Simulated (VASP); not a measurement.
Here is a VASP 6.6.1 calculation.

INCAR

```
  ALGO = Normal
  EDIFF = 1E-7
  ENCUT = 520
  GGA = PE
  ISIF = 2
  ISMEAR = 0
  ISPIN = 2
  LASPH = T
  LCHARG = T
  LELF = T
  LMAXMIX = 4
  LORBIT = 11
  LREAL = F
  LVHAR = T
  LWAVE = F
  MAGMOM = 1 0 0 0 0
  NBANDS = 34
  NELM = 150
  PREC = Accurate
  SIGMA = 0.1
```

KPOINTS

```
k-points
0
Gamma
  4 4 4
```

The input POSCAR:

```
ScBiTe3
1.0
    6.0769414318      0.0000000000      0.0000000000
    0.0000000000      6.0769414318      0.0000000000
    0.0000000000      0.0000000000      5.5259797817
Sc Bi Te
1 1 3
Direct
    0.5000000000      0.5000000000      0.0000000000
    0.0000000000      0.0000000000      0.0000000000
    0.0000000000      0.5000000000      0.0000000000
    0.5000000000      0.0000000000      0.0000000000
    0.5000000000      0.5000000000      0.5000000000
```

Potentials or basis: VASP PAW PBE potentials, release 64 (Sc_sv, Bi_d, Te).

Run with:

```sh
$ cat potpaw_PBE.64/Sc_sv/POTCAR potpaw_PBE.64/Bi_d/POTCAR potpaw_PBE.64/Te/POTCAR > POTCAR
$ mpirun -np 1 vasp_std > vasp.out
```

Q: Predict the net moment.

A: 0.00 μB per cell.

Q: What does it give for the pressure?

A: -0.1 GPa.

Q: Predict the band gap on the k mesh.

A: Zero (filled and empty bands overlap).

Caveat: spin-orbit coupling is left out, which moves the levels of the heavy elements.

Timing: the PBE single point behind this (5 atoms in its input) took 4.3 min (wall time) on one MPI rank of Intel Xeon Platinum 8488C (Sapphire Rapids). The host was shared with other jobs.
